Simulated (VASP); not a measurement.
# ZnSe (F-43m) in VASP: dielectric tensor with PBE+D3(BJ)

Aim: the dielectric tensor of ZnSe with PBE+D3(BJ).

Everything below comes from runs of VASP 6.6.1. Logs are shortened: lines on timing, memory, paths and dates and some standing lists are left out, and cuts for length are marked.

## 1. The cell of the first run

The structure is cubic, space group F-43m (No. 216). The conventional cell has a = 5.668 Å, b = 5.668 Å, c = 5.668 Å, α = 90.00°, β = 90.00°, γ = 90.00°. Zn (site symmetry -43m) has 4 Se at 2.45 Å within 3.2 Å. Se (site symmetry -43m) has 4 Zn at 2.45 Å within 3.2 Å.

## 2. Dielectric tensor, PBE+D3(BJ)

INCAR reads:

```
SYSTEM = ZnSe
ALGO     = Normal         ! electronic algorithm
EDIFF    = 1E-8           ! SCF threshold, eV
ENCUT    = 400            ! plane-wave cutoff, eV
GGA      = PE             ! functional
GGA_COMPAT= .FALSE.      
ISIF     = 2              ! what is computed and relaxed
ISMEAR   = 0              ! smearing method
IVDW     = 12             ! dispersion correction
LASPH    = .TRUE.         ! aspherical terms in the spheres
LCHARG   = .FALSE.        ! write CHGCAR
LEPSILON = .TRUE.         ! dielectric tensor by DFPT
LREAL    = .FALSE.        ! projectors in reciprocal space
LWAVE    = .FALSE.        ! write WAVECAR
NELM     = 120            ! most SCF steps
PREC     = Accurate       ! precision mode
SIGMA    = 0.01           ! smearing width, eV
```

KPOINTS reads:

```
k-points
0
G
  6 6 6
  0 0 0
```

POSCAR reads:

```
ZnSe
1.0
    0.0000000000      2.8338000000      2.8338000000
    2.8338000000      0.0000000000      2.8338000000
    2.8338000000      2.8338000000      0.0000000000
Zn Se
1 1
Direct
    0.0000000000      0.0000000000      0.0000000000
    0.2500000000      0.2500000000      0.2500000000
```

Potentials or basis: VASP PAW PBE potentials, release 64 (Zn, Se).

Command:

```sh
$ cat potpaw_PBE.64/Zn/POTCAR potpaw_PBE.64/Se/POTCAR > POTCAR
$ mpirun -np 1 vasp_std > vasp.out
```

OUTCAR:

```text
SYSTEM = ZnSe
   EDIFF = 1E-8
   ENCUT = 400
   GGA = PE
   ISIF = 2
   ISMEAR = 0
   IVDW = 12
   LASPH = .TRUE.
   LEPSILON = .TRUE.
   LREAL = .FALSE.
   NELM = 120
   PREC = Accurate
 IVDW          = 12

 ion  position               nearest neighbor table
   1  0.000  0.000  0.000-   2 2.45   2 2.45   2 2.45   2 2.45
   2  0.250  0.250  0.250-   1 2.45   1 2.45   1 2.45   1 2.45

  LATTYP: Found a face centered cubic cell.
 ALAT       =     5.6676000000

  Lattice vectors:

 A1 = (   0.0000000000,   2.8338000000,   2.8338000000)
 A2 = (   2.8338000000,   0.0000000000,   2.8338000000)
 A3 = (   2.8338000000,   2.8338000000,   0.0000000000)

Analysis of symmetry for initial positions (statically):
=====================================================================
 Subroutine PRICEL returns:
 Original cell was already a primitive cell.

 Routine SETGRP: Setting up the symmetry group for a
 face centered cubic supercell.

 Subroutine GETGRP returns: Found 24 space group operations
 (whereof 24 operations were pure point group operations)
 out of a pool of 48 trial point group operations.

The static configuration has the point symmetry T_d .

Analysis of symmetry for dynamics (positions and initial velocities):
=====================================================================
 Subroutine PRICEL returns:
 Original cell was already a primitive cell.

 Routine SETGRP: Setting up the symmetry group for a
 face centered cubic supercell.

 Subroutine GETGRP returns: Found 24 space group operations
 (whereof 24 operations were pure point group operations)
 out of a pool of 48 trial point group operations.

The dynamic configuration has the point symmetry T_d .

 Subroutine INISYM returns: Found 24 space group operations
 (whereof 24 operations are pure point group operations),
 and found     1 'primitive' translations

----------------------------------------------------------------------------------------

                                     Primitive cell

  volume of cell :      45.5132

  direct lattice vectors                    reciprocal lattice vectors
     0.000000000  2.833800000  2.833800000    -0.176441527  0.176441527  0.176441527
     2.833800000  0.000000000  2.833800000     0.176441527 -0.176441527  0.176441527
     2.833800000  2.833800000  0.000000000     0.176441527  0.176441527 -0.176441527

[... 395 lines left out ...]
     2.833800000  2.833800000  0.000000000     0.176441527  0.176441527 -0.176441527

 POSITION                                       TOTAL-FORCE (eV/Angst)
 -----------------------------------------------------------------------------------
      0.00000      0.00000      0.00000         0.000000      0.000000      0.000000
      1.41690      1.41690      1.41690        -0.000000     -0.000000     -0.000000
 -----------------------------------------------------------------------------------
    total drift:                                0.000001      0.000001      0.000001

  FREE ENERGIE OF THE ION-ELECTRON SYSTEM (eV)
  ---------------------------------------------------
  free  energy   TOTEN  =        -6.6581057575 eV

  energy  without entropy=       -6.6581057575  energy(sigma->0) =       -6.65810576

 HEAD OF MICROSCOPIC STATIC DIELECTRIC TENSOR (INDEPENDENT PARTICLE, excluding Hartree and local field effects)
 ------------------------------------------------------
           9.315812    -0.000000    -0.000000
           0.000000     9.315812     0.000000
          -0.000000     0.000000     9.315812
 ------------------------------------------------------

 Free energy of the ion-electron system (eV)
  ---------------------------------------------------
  ---------------------------------------------------
  free energy    TOTEN  =        -1.08043161 eV

  energy without entropy =       -1.08043161

------------------------ aborting loop because EDIFF is reached ----------------------------------------

 Edisp (eV)   -0.64454

 E8    (eV) :    -0.2695
[... 7 lines left out ...]
 E8    (eV) :    -0.2695

--------------------------------------- Ionic step        3  -------------------------------------------

 Free energy of the ion-electron system (eV)
  ---------------------------------------------------
  ---------------------------------------------------
  free energy    TOTEN  =        -1.08043196 eV

  energy without entropy =       -1.08043196

------------------------ aborting loop because EDIFF is reached ----------------------------------------

 Edisp (eV)   -0.64454

 E8    (eV) :    -0.2695

 PIEZOELECTRIC TENSOR FIELD DIRECTION 3  (e Angst)
 -----------------------------------------------------------------------------
     0.00004 -2.13498  0.00000           (  0.00000  0.04142  0.00000)
    -2.13498  0.00004  0.00000           (  0.04142  0.00000  0.00000)
     0.00000  0.00000 -0.00161           (  0.00000  0.00000 -0.00000)

 PIEZOELECTRIC TENSOR FIELD DIRECTION 3  (C/m^2)
 -----------------------------------------------------------------------------
     0.00001 -0.75156  0.00000
    -0.75156  0.00001  0.00000
     0.00000  0.00000 -0.00057

 MACROSCOPIC STATIC DIELECTRIC TENSOR (including local field effects in DFT)
 ------------------------------------------------------
           8.967208    -0.000000     0.000000
           0.000000     8.967208    -0.000000
           0.000000     0.000000     8.967208
 ------------------------------------------------------

 PIEZOELECTRIC TENSOR (including local field effects)  for field in x, y, z        (e  Angst)
          XX          YY          ZZ          XY          YZ          ZX
  --------------------------------------------------------------------------------
  x     0.00000    -0.00000    -0.00000     0.00000    -2.15937    -0.00000
  y    -0.00000     0.00000     0.00000     0.00000    -0.00000    -2.15937
  z    -0.00000     0.00000     0.00000    -2.15937     0.00000     0.00000

 PIEZOELECTRIC TENSOR (including local field effects)  for field in x, y, z        (C/m^2)
          XX          YY          ZZ          XY          YZ          ZX
  --------------------------------------------------------------------------------
  x     0.00000    -0.00000    -0.00000     0.00000    -0.76015    -0.00000
  y    -0.00000     0.00000     0.00000     0.00000    -0.00000    -0.76015
  z    -0.00000     0.00000     0.00000    -0.76015     0.00000     0.00000

 BORN EFFECTIVE CHARGES (including local field effects) (in |e|, cummulative output)
 ---------------------------------------------------------------------------------
 ion    1
    1     2.18636     0.00000     0.00000
    2     0.00000     2.18636    -0.00000
    3     0.00000     0.00000     2.18636
 ion    2
    1    -2.18636     0.00000     0.00000
    2     0.00000    -2.18636     0.00000
    3    -0.00000     0.00000    -2.18636
```

stdout:

```text
POSCAR found type information on POSCAR ZnSe
 POSCAR found :  2 types and       2 ions
 scaLAPACK will be used
 LDA part: xc-table for (Slater+PW92), standard interpolation
 POSCAR, INCAR and KPOINTS ok, starting setup
 FFT: planning ... GRIDC
 FFT: planning ... GRID_SOFT
 FFT: planning ... GRID
 WAVECAR not read
 entering main loop
 Linear response reoptimize wavefunctions to high precision
 Linear response G [H, r] |phi>, progress :
  Direction:   1
 Linear response G [H, r] |phi>, progress :
  Direction:   2
 Linear response G [H, r] |phi>, progress :
  Direction:   3
 Linear response to external field (no local field effect), progress :
  Direction:   1
 dielectric tensor                  component  1 :    10.541     3.978     1.194
 Linear response to external field (no local field effect), progress :
  Direction:   2
 dielectric tensor                  component  2 :     3.978    10.729    -1.356
 Linear response to external field (no local field effect), progress :
  Direction:   3
 dielectric tensor                  component  3 :     1.192    -1.355     6.678
 Linear response to external field, progress :
  Direction:   1
 dielectric tensor                  component  1 :     8.967     2.141     0.724
 Linear response to external field, progress :
  Direction:   2
 dielectric tensor                  component  2 :     2.141     8.967     0.650
 Linear response to external field, progress :
  Direction:   3
 dielectric tensor                  component  3 :     1.653     1.213     8.967
 Born effective charges drift removed
```

Run time: 3.8 min. Hardware: 1 thread of Intel Xeon 8481C, shared host; peak memory 0.2 GiB.

Results:

```
Band gap on the k mesh                  : 1.29 eV
Electronic dielectric tensor (diagonal) : 8.97
Born charges (mean of the diagonal)     : Zn +2.19; Se -2.19 e
Dispersion energy per atom              : -0.322 eV
```

Electronic dielectric tensor:
```
8.97 0.00 0.00
0.00 8.97 0.00
0.00 0.00 8.97
```

Born effective charge tensors (e):
atom 1, Zn
```
2.19 0.00 0.00
0.00 2.19 0.00
0.00 0.00 2.19
```
atom 2, Se
```
-2.19  0.00  0.00
 0.00 -2.19  0.00
 0.00  0.00 -2.19
```
